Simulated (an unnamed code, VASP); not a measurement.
**One calculation of SnO, two programs**

```xyz
4
Lattice="3.7986 0.0000 0.0000 0.0000 3.7986 0.0000 0.0000 0.0000 4.6956" Properties=species:S:1:pos:R:3 pbc="T T T"
Sn    1.8993    0.0000    1.1667
Sn    0.0000    1.8993    3.5289
O     0.0000    0.0000    0.0000
O     1.8993    1.8993    0.0000
```

Change from the starting cell: z stretched by -3 %, ions relaxed.

Alike in both runs: functional PBE; k mesh 12 × 12 × 10; occupations fermi-dirac, width 0.05 eV; no spin polarisation.

The unnamed code relaxed the structure, and its values are those at the end. VASP's run is a single point on that final structure, the one shown.

```csv
,VASP,unnamed code
version,VASP 6.6.1,unnamed code
potentials or method,"VASP PAW PBE potentials, release 64 (Sn_d, O)","plane-wave PAW, scalar-relativistic"
plane-wave cutoff (eV),520,420
valence electrons in the cell,40,40
```

VASP gave:

```
pressure (GPa)                     : 4.2
rms of the force components (eV/Å) : 0.035
```

What did the unnamed code give for the same quantities?

Pressure (GPa): 4.0; rms of the force components (eV/Å): 0.001.

The functional is the same, so the differences come from potentials, cutoffs and numerics. The unnamed code's warnings: stress scf threshold loose.

How long it took:

- unnamed code: 32 s of wall time on 1 thread of an Intel Xeon 6975P-C (Granite Rapids), started by `dft run input.yaml --threads 1 --pin off --max-ram 3072MiB --backend cpu --events-out ev --progress --plain --runs-dir out`.

Each time is that of a single run on a host shared with other jobs, which can slow it. The unnamed code's time covers its whole relaxation, of 4 steps. The unnamed code was a development build.
